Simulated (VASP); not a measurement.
Si2B3:

```
CELL_PARAMETERS angstrom
3.09005 0.04236 0.01694
0.07338 5.33895 -0.04883
0.03192 -0.05313 5.79171
ATOMIC_POSITIONS crystal
Si 0.45483 0.20302 0.81559
Si 0.03671 0.69349 0.83237
Si 0.04020 0.27498 0.14620
Si 0.51081 0.83992 0.16543
B 0.56077 0.57653 0.99425
B 0.93205 0.96232 0.00188
B 0.99987 0.28591 0.55916
B 0.44173 0.81739 0.54504
B 0.45810 0.22070 0.49373
B 0.06493 0.62573 0.44635
```

- Program: VASP 6.6.1
- Task: relaxation of cell and atoms
- Functional: PBE
- Potentials or basis: VASP PAW PBE potentials, release 64 (Si, B)
- Cutoff: 500 eV
- k mesh: 8 × 4 × 4
- Occupations: gaussian, width 0.2 eV
- Spin: no spin polarisation

At the start: pressure 24.1 GPa; volume 9.55 Å³/atom.

Question: Where does the relaxation end?

Answer: Over 34 steps the energy falls by 784.0 meV/atom and the volume is 9.60 Å³/atom (+0.5 %); space group P1 (No. 1, to 0.1 Å) before, C2/m (No. 12, to 0.1 Å).

The path:
```
step  energy change (eV)  largest force (eV/Å)  pressure (GPa)  volume (Å³)
   1              0.0000                9.5539           24.10        95.52
   2             -3.1538                4.9594          -14.24       116.52
   3             -4.9187                3.6849          -10.84       106.04
   4             -6.7618                2.3392           -5.12        99.15
   5             -6.9218                3.2075           -0.47        96.67
   6             -7.4395                1.6484            3.84        93.03
   7             -7.5265                1.3213            1.74        94.02
   8             -7.7063                0.4211           -0.69        95.07
   9             -7.7069                0.4681           -0.80        95.13
  10             -7.7399                0.2575            0.16        94.68
  11             -7.7430                0.2725            0.60        94.49
  12             -7.7559                0.1790           -0.02        94.83
  13             -7.7593                0.2046           -0.51        95.11
  14             -7.7701                0.1571           -0.21        94.99
  15             -7.7765                0.2997            0.28        94.81
  16             -7.7837                0.2645            0.19        94.81
  17             -7.7925                0.1958           -0.01        94.81
  18             -7.8001                0.1602            0.01        94.80
  19             -7.8062                0.2269            0.12        94.79
  20             -7.8123                0.1497            0.07        94.85
  21             -7.8168                0.1874            0.03        94.96
  22             -7.8227                0.1614            0.08        95.04
  23             -7.8253                0.2060            0.17        95.13
  24             -7.8302                0.1258            0.18        95.30
  25             -7.8312                0.1378            0.20        95.42
  26             -7.8345                0.0871           -0.19        95.72
  27             -7.8347                0.0957           -0.30        95.81
  28             -7.8371                0.0651            0.00        95.75
  29             -7.8380                0.0562            0.33        95.68
  30             -7.8392                0.0458           -0.07        95.95
  31             -7.8393                0.0500           -0.20        96.05
  32             -7.8397                0.0353            0.02        95.95
  33             -7.8398                0.0306            0.09        95.92
  34             -7.8401                0.0222           -0.02        95.96
```

Final structure:
```
Si B
1.0
     3.06639    0.01480   -0.12394
     0.02290    5.35996    0.17490
    -0.23690    0.18775    5.85449
Si B
4 6
Cartesian
  1.2390 1.1369 4.7359
  2.7744 3.8236 4.7620
  0.0647 1.7277 1.1453
  1.6174 4.4162 1.1677
  1.5387 2.6826 0.0261
  -0.2114 5.5434 6.0290
  2.9466 1.9147 2.9926
  1.4227 4.5868 3.1392
  1.4356 0.9899 2.7647
  -0.0875 3.6633 2.9143
```

The PBE cell relaxation behind this (10 atoms in its input) took 57 min of wall time on one MPI rank of Intel Xeon Platinum 8259CL (Skylake/Cascade Lake). Command: `mpirun -np 1 vasp_std > vasp.out`. The host was shared, so the time is rough.
